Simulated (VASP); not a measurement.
# VN (Fm-3m) in VASP: notebook, part 2 of 2

VASP 6.6.1.

## Step 3: Single point, PBEsol

This run uses another cell than the first one, of 8.45 Å³/atom, 0.966 times its volume.

INCAR

```
SYSTEM = VN
PREC = Accurate
ENCUT = 600
EDIFF = 1E-6
ISMEAR = 0
SIGMA = 0.1
LREAL = .False.
LASPH = .True.
NELM = 120
ALGO = Normal
ISIF = 2
LWAVE = .False.
LCHARG = .False.
GGA = PS
NBANDS = 16
GGA_COMPAT = .False.
```

KPOINTS

```
regular mesh
0
Gamma
  8 8 8
  0 0 0
```

POSCAR

```
VN
1.0
    0.0000000000      2.0365371304      2.0365371304
    2.0365371304      0.0000000000      2.0365371304
    2.0365371304      2.0365371304      0.0000000000
V N
1 1
Direct
    0.5000000000      0.5000000000      0.5000000000
    0.0000000000      0.0000000000      0.0000000000
```

Potentials or basis: VASP PAW PBE potentials, release 64 (V_sv, N).

Launch:

```
$ cat potpaw_PBE.64/V_sv/POTCAR potpaw_PBE.64/N/POTCAR > POTCAR
$ mpirun -np 1 vasp_std > vasp.out
```

OUTCAR:

```text
SYSTEM = VN
   PREC = Accurate
   ENCUT = 600
   EDIFF = 1E-6
   ISMEAR = 0
   LREAL = .False.
   LASPH = .True.
   NELM = 120
   ISIF = 2
   GGA = PS

 ion  position               nearest neighbor table
   1  0.500  0.500  0.500-   2 2.04   2 2.04   2 2.04   2 2.04   2 2.04   2 2.04
   2  0.000  0.000  0.000-   1 2.04   1 2.04   1 2.04   1 2.04   1 2.04   1 2.04

  LATTYP: Found a face centered cubic cell.
 ALAT       =     4.0730742608

  Lattice vectors:

 A1 = (   0.0000000000,   2.0365371304,   2.0365371304)
 A2 = (   2.0365371304,   0.0000000000,   2.0365371304)
 A3 = (   2.0365371304,   2.0365371304,   0.0000000000)

Analysis of symmetry for initial positions (statically):
=====================================================================
 Subroutine PRICEL returns:
 Original cell was already a primitive cell.

 Routine SETGRP: Setting up the symmetry group for a
 face centered cubic supercell.

 Subroutine GETGRP returns: Found 48 space group operations
 (whereof 48 operations were pure point group operations)
 out of a pool of 48 trial point group operations.

The static configuration has the point symmetry O_h .

Analysis of symmetry for dynamics (positions and initial velocities):
=====================================================================
 Subroutine PRICEL returns:
 Original cell was already a primitive cell.

 Routine SETGRP: Setting up the symmetry group for a
 face centered cubic supercell.

 Subroutine GETGRP returns: Found 48 space group operations
 (whereof 48 operations were pure point group operations)
 out of a pool of 48 trial point group operations.

The dynamic configuration has the point symmetry O_h .

 Subroutine INISYM returns: Found 48 space group operations
 (whereof 48 operations are pure point group operations),
 and found     1 'primitive' translations

----------------------------------------------------------------------------------------

                                     Primitive cell

  volume of cell :      16.8930

  direct lattice vectors                    reciprocal lattice vectors
     0.000000000  2.036537130  2.036537130    -0.245514797  0.245514797  0.245514797
     2.036537130  0.000000000  2.036537130     0.245514797 -0.245514797  0.245514797
     2.036537130  2.036537130  0.000000000     0.245514797  0.245514797 -0.245514797

  length of vectors
     2.880098430  2.880098430  2.880098430     0.425244102  0.425244102  0.425244102

  position of ions in fractional coordinates (direct lattice)
     0.500000000  0.500000000  0.500000000
     0.000000000  0.000000000  0.000000000

  ion indices of the primitive-cell ions
   primitive index   ion index
                 1           1
                 2           2

----------------------------------------------------------------------------------------

 KPOINTS: regular mesh

Automatic generation of k-mesh.
 Grid dimensions read from file:
 generate k-points for:    8    8    8

 Generating k-lattice:

  Cartesian coordinates                     Fractional coordinates (reciprocal lattice)
    -0.030689350  0.030689350  0.030689350     0.125000000  0.000000000  0.000000000
     0.030689350 -0.030689350  0.030689350     0.000000000  0.125000000  0.000000000
     0.030689350  0.030689350 -0.030689350     0.000000000  0.000000000  0.125000000

  Length of vectors
     0.053155513  0.053155513  0.053155513

  Shift w.r.t. Gamma in fractional coordinates (k-lattice)
     0.000000000  0.000000000  0.000000000

 Subroutine IBZKPT returns following result:
 ===========================================

 Found     29 irreducible k-points:

 Following reciprocal coordinates:
            Coordinates               Weight
  0.000000  0.000000  0.000000      1.000000
  0.125000  0.000000  0.000000      8.000000
  0.250000  0.000000  0.000000      8.000000
  0.375000  0.000000  0.000000      8.000000
  0.500000  0.000000  0.000000      4.000000
  0.125000  0.125000  0.000000      6.000000
[... 16 lines left out ...]
  0.500000  0.250000  0.125000     48.000000
 -0.375000  0.250000  0.125000     24.000000
 [... further k-points ...]
   k-points           NKPTS =     29   k-points in BZ     NKDIM =     29   number of bands    NBANDS=     16
   number of dos      NEDOS =    301   number of ions     NIONS =      2
   total plane-waves  NPLWV =  13824
   dimension x,y,z NGX =    24 NGY =   24 NGZ =   24
   dimension x,y,z NGXF=    48 NGYF=   48 NGZF=   48
   ions per type =               1   1
   NGX,Y,Z   is equivalent  to a cutoff of  13.85, 13.85, 13.85 a.u.
   NGXF,Y,Z  is equivalent  to a cutoff of  27.71, 27.71, 27.71 a.u.
 SYSTEM =  VN
   PREC   = accura    normal or accurate (medium, high low for compatibility)
   ISTART =      0    job   : 0-new  1-cont  2-samecut
   ICHARG =      2    charge: 1-file 2-atom 10-const
   ISPIN  =      1    spin polarized calculation?
   LNONCOLLINEAR =      F non collinear calculations
   LSORBIT =      F    spin-orbit coupling
   LASPH  =      T    aspherical Exc in radial PAW
   ENCUT  =  600.0 eV  44.10 Ry    6.64 a.u.   5.75  5.75  5.75*2*pi/ulx,y,z
   NELM   =    120;   NELMIN=  2; NELMDL= -5     # of ELM steps
   EDIFF  = 0.1E-05   stopping-criterion for ELM
   LREAL  =      F    real-space projection
   EDIFFG = 0.1E-04   stopping-criterion for IOM
   NSW    =      0    number of steps for IOM
   IBRION =     -1    ionic relax: 0-MD 1-quasi-New 2-CG
   NFREE  =      0    steps in history (QN), initial steepest desc. (CG)
   ISIF   =      2    stress and relaxation
   ISYM   =      2    0-nonsym 1-usesym 2-fastsym
   POTIM  = 0.5000    time-step for ionic-motion
   TEBEG  =    0.0;   TEEND  =   0.0 temperature during run
   PSTRESS=    0.0 pullay stress
   NELECT =      18.0000    total number of electrons
   NUPDOWN=      -1.0000    fix difference up-down
   EMIN   =  10.00;   EMAX   =-10.00  energy-range for DOS
   EFERMI =   0.00;   METHOD = LEGACY
   ISMEAR =     0;   SIGMA  =   0.10  broadening in eV -4-tet -1-fermi 0-gaus
   EFERMI_NEDOS =   21; number of points for ismear=-14 and -15
   IALGO  =     38    algorithm
   IMIX   =      4    mixing-type and parameters
     AMIX     =   0.40;   BMIX     =  1.00
     AMIX_MAG =   1.60;   BMIX_MAG =  1.00
  volume/ion in A,a.u.               =       8.45        57.00
  Fermi-wavevector in a.u.,A,eV,Ry     =   1.672104  3.159819 38.040970  2.795932
  Thomas-Fermi vector in A             =   2.757310
   LORBIT       =      0    0 simple, 1 ext, 2 COOP (PROOUT), +10 PAW based schemes
   GGA     = PS    functional components
   LHFCALC =     F    Hartree Fock is set to
   AEXX    =    0.0000 exact exchange contribution
   IVDW    =     0    specifies the selected vdW correction
   LEPSILON=     F    determine dielectric tensor
   LRPA    =     F    only Hartree local field effects (RPA)
 non-spin polarized calculation
 Gauss-broadening in eV      SIGMA  =   0.10
  energy-cutoff  :      600.00
  volume of cell :       16.89
 maximum number of plane-waves:       588
   NGX = 11   NGY = 11   NGZ = 11

 number of electron      18.0000005 magnetization

 Free energy of the ion-electron system (eV)
  ---------------------------------------------------
  ext. energy  EPLUGINS =         0.00000000
  ---------------------------------------------------
  free energy    TOTEN  =       -20.56591352 eV

  energy without entropy =      -20.55366021  energy(sigma->0) =      -20.55978687

 E-fermi :  12.4323     XC(G=0): -14.0134

 val. band max:       12.3891431961   @ k =   0.2500   0.0000   0.0000
 cond. band min:      12.4489268539   @ k =  -0.3750   0.2500   0.0000
 fundamental gap:      0.0597836578
 Fermi energy:        12.4323240379

 k-point     1 :       0.0000    0.0000    0.0000
  band No.  band energies     occupation
      1     -52.7941      2.00000
      2     -26.5159      2.00000
      3     -26.5159      2.00000
      4     -26.5159      2.00000
      5      -5.8232      2.00000
      6      10.0983      2.00000
[... 8 lines left out ...]
     15      26.3533      0.00000
     16      32.6481      0.00000

 k-point     2 :       0.1250    0.0000    0.0000
  band No.  band energies     occupation
      1     -52.7813      2.00000
      2     -26.6030      2.00000
      3     -26.5238      2.00000
      4     -26.5238      2.00000
      5      -5.4877      2.00000
      6       8.4119      2.00000
[... 8 lines left out ...]
     15      26.2670      0.00000
     16      32.1984      0.00000
[... 387 lines left out ...]
      5      -3.4818      2.00000
      6       4.4793      2.00000
[... 8 lines left out ...]
     15      25.3321      0.00000
     16      26.8143      0.00000

 k-point    24 :      -0.3750    0.2500    0.1250
  band No.  band energies     occupation
      1     -52.6912      2.00000
      2     -26.9985      2.00000
      3     -26.7132      2.00000
      4     -26.6175      2.00000
      5      -3.1808      2.00000
      6       4.1854      2.00000
[... 8 lines left out ...]
     15      25.6609      0.00000
     16      26.6281      0.00000

 [... further k-points ...]
[... 5 lines left out ...]
  --------------------------------------------------------------------------------------
  -------------------------------------------------------------------------------------
  Total        0.0587631      0.0587631      0.0587631      0.0000000      0.0000000      0.0000000
  in kB        5.5732516      5.5732516      5.5732516      0.0000000      0.0000000      0.0000000
  external PRESSURE =       5.5732516 kB  Pullay stress =       0.0000000 kB

 VOLUME and BASIS-vectors are now :
 -----------------------------------------------------------------------------
  energy-cutoff  :      600.00
  volume of cell :       16.89
      direct lattice vectors                 reciprocal lattice vectors
     0.000000000  2.036537130  2.036537130    -0.245514797  0.245514797  0.245514797
     2.036537130  0.000000000  2.036537130     0.245514797 -0.245514797  0.245514797
     2.036537130  2.036537130  0.000000000     0.245514797  0.245514797 -0.245514797

 POSITION                                       TOTAL-FORCE (eV/Angst)
 -----------------------------------------------------------------------------------
      2.03654      2.03654      2.03654        -0.000000      0.000000     -0.000000
      0.00000      0.00000      0.00000         0.000000      0.000000      0.000000
 -----------------------------------------------------------------------------------
    total drift:                                0.000000     -0.000000      0.000000

  FREE ENERGIE OF THE ION-ELECTRON SYSTEM (eV)
  ---------------------------------------------------
  free  energy   TOTEN  =       -20.5659135222 eV

  energy  without entropy=      -20.5536602115  energy(sigma->0) =      -20.55978687
```

OSZICAR:

```text
N       E                     dE             d eps       ncg     rms          rms(c)
DAV:   1     0.166961688580E+03    0.16696E+03   -0.12214E+04   928   0.147E+03
DAV:   2    -0.205093927758E+02   -0.18747E+03   -0.18081E+03  1032   0.410E+02
DAV:   3    -0.256950461547E+02   -0.51857E+01   -0.51591E+01   992   0.757E+01
DAV:   4    -0.257241261280E+02   -0.29080E-01   -0.29077E-01  1184   0.600E+00
DAV:   5    -0.257243615682E+02   -0.23544E-03   -0.23544E-03  1000   0.500E-01    0.323E+01
DAV:   6    -0.215656820203E+02    0.41587E+01   -0.21076E+01  1160   0.601E+01    0.912E+00
DAV:   7    -0.207046011437E+02    0.86108E+00   -0.54968E+00  1064   0.277E+01    0.100E+01
DAV:   8    -0.206436464612E+02    0.60955E-01   -0.95959E-01   936   0.132E+01    0.318E+00
DAV:   9    -0.205658532117E+02    0.77793E-01   -0.17922E-01   968   0.582E+00    0.317E-01
DAV:  10    -0.205660996042E+02   -0.24639E-03   -0.84369E-03   960   0.979E-01    0.247E-01
DAV:  11    -0.205659086389E+02    0.19097E-03   -0.42294E-04  1000   0.267E-01    0.590E-02
DAV:  12    -0.205659136888E+02   -0.50500E-05   -0.20864E-05  1008   0.469E-02    0.292E-03
DAV:  13    -0.205659135222E+02    0.16667E-06   -0.12263E-07   544   0.447E-03
   1 F= -.20565914E+02 E0= -.20559787E+02  d E =-.122533E-01
```

stdout:

```text
POSCAR found type information on POSCAR V N
 POSCAR found :  2 types and       2 ions
 scaLAPACK will be used
 -----------------------------------------------------------------------------
|                                                                             |
|                                                                             |
|     You enforced a specific xc type in the INCAR file but a different       |
|     I HOPE YOU KNOW WHAT YOU ARE DOING!                                     |
|                                                                             |
 -----------------------------------------------------------------------------

 LDA part: xc-table for (Slater+PW92), standard interpolation
 POSCAR, INCAR and KPOINTS ok, starting setup
 FFT: planning ... GRIDC
 FFT: planning ... GRID_SOFT
 FFT: planning ... GRID
 WAVECAR not read
 entering main loop
```

It took 4 s on 1 thread of Intel Xeon 6975P-C (Granite Rapids), shared host; peak memory 0.13 GiB.

Results:

- Free energy: -20.5659 eV
- Pressure: 0.6 GPa
- Band gap on the k mesh: zero (band 9 reaches 13.03 eV, above the bottom of band 10 at 10.75 eV)

Caveat: the PAW data sets were made with another functional, which shifts forces and pressure a little; the run has no spin polarisation. With open d or f shells a metallic result of PBEsol can be an artefact of self-interaction; +U or a hybrid may open a gap.
